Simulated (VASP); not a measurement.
Set up this calculation in VASP 6.6.1, as the native input.

| Quantity | Value |
| --- | --- |
| Task | single point |
| Functional | PBE |
| Potentials or basis | VASP PAW PBE potentials, release 64 (W_sv, N) |
| Cutoff | 520 eV |
| k mesh | 4 × 4 × 1 |
| Occupations | gaussian, width 0.1 eV |
| Spin | no spin polarisation |
| Dipole correction | yes |
| Further INCAR settings | LREAL = Auto; ALGO = Normal; EDIFF = 1e-06; NBANDS = 128 |

The structure of W16N lies in POSCAR:

```
W16N
1.0
    6.3673983408      0.0000000000      0.0000000000
    0.0000000000      6.3673983408      0.0000000000
    0.0000000000      0.0000000000     20.1425775155
W N
16 1
Direct
    0.2500000000      0.2500000000      0.1985843171
    0.2500000000      0.7500000000      0.1985843171
    0.7500000000      0.2500000000      0.1985843171
    0.7500000000      0.7500000000      0.1985843171
    0.0000000000      0.0000000000      0.2776134078
    0.0000000000      0.5000000000      0.2776134078
    0.5000000000      0.0000000000      0.2776134078
    0.5000000000      0.5000000000      0.2776134078
    0.2500000000      0.2500000000      0.3599451785
    0.2500000000      0.7500000000      0.3599451785
    0.7500000000      0.2500000000      0.3599451785
    0.7500000000      0.7500000000      0.3599451785
    0.0000000000      0.0000000000      0.4290700884
    0.0000000000      0.5000000000      0.4290700884
    0.5000000000      0.0000000000      0.4290700884
    0.5000000000      0.5000000000      0.4290700884
    0.1875000000      0.1875000000      0.4677122764
```

One way to write it, as run:

INCAR

```
ALGO = Normal
DIPOL = 0.5 0.5 0.325
EDIFF = 1E-6
ENCUT = 520
GGA = PE
IDIPOL = 3
ISIF = 2
ISMEAR = 0
LASPH = T
LCHARG = F
LDIPOL = T
LREAL = Auto
LWAVE = F
NBANDS = 128
NELM = 100
PREC = Accurate
SIGMA = 0.1
```

KPOINTS

```
k-points
0
Gamma
  4 4 1
```

Potentials or basis: VASP PAW PBE potentials, release 64 (W_sv, N).

Run with:

```console
$ cat potpaw_PBE.64/W_sv/POTCAR potpaw_PBE.64/N/POTCAR > POTCAR
$ mpirun -np 1 vasp_std > vasp.out
```

It gave:

```
Largest force          : 2.632 eV/Å
Band gap on the k mesh : zero (an odd number of electrons rules out a gap without spin polarisation)
```

Caveat: spin-orbit coupling is left out, which moves the levels of the heavy elements.

It took 36 min on 1 thread of Intel Xeon 8481C (shared host), peak memory 0.96 GiB.
